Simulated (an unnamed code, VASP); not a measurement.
PbI2Cl2: VASP beside the unnamed code

```
Pb I Cl
1.0
     5.23796    0.00000    0.00000
    -2.61898    4.53621    0.00000
     0.00000    0.00000    7.16735
Pb I Cl
1 2 2
Cartesian
  0.0000 0.0000 0.0000
  0.0000 3.0241 5.4923
  2.6190 1.5121 1.6750
  0.0000 3.0241 4.1169
  2.6190 1.5121 3.0504
```

Change from the starting cell: species swapped into the CaH2O2 type (P-3m1, No. 164).

Alike in both runs: task relaxation of cell and atoms; functional PBE; k mesh 6 × 6 × 4; occupations gaussian, width 0.1 eV; no spin polarisation.

|  | VASP | unnamed code |
| --- | --- | --- |
| version | VASP 6.6.1 | unnamed code |
| potentials or method | VASP PAW PBE potentials, release 64 (Pb_d, I, Cl), cutoff 600 eV | scalar-relativistic, plane waves, PAW |
| valence electrons in the cell | 42 | 62 |

|  | VASP | unnamed code | unnamed code less VASP |
| --- | --- | --- | --- |
| gap on the k mesh at the Fermi level, each at its own relaxed structure (eV) | none | none | - |
| relaxed volume (Å³/atom) | 39.84 | 43.87 | +4.036 |
| relaxed length of the cell vector where the two differ most in proportion (Å) | 11.726 | 8.335 | -3.3914 |

A gap of «none» marks a metal or a gap that the smearing closes. One of these differences is far larger than is usual between the two programs; its cause wasn't traced. VASP's potentials hold 42 valence electrons a cell and the unnamed code's 62, so a difference there can come from the potentials and not from the codes.

Spin-orbit coupling is off throughout. Noted on VASP's run: the volume moved by over 15 %.

Time and hardware:

- unnamed code: 73 s of wall time on 1 thread of an Intel Xeon Platinum 8488C (Sapphire Rapids), started by `dft run input.yaml --threads 1 --pin off --max-ram 2560MiB --backend cpu --events-out ev --progress --plain --runs-dir out`.

Each time is that of a single run on a host shared with other jobs, which can slow it. The unnamed code's time covers its whole relaxation, of 10 steps. The unnamed code was a development build.
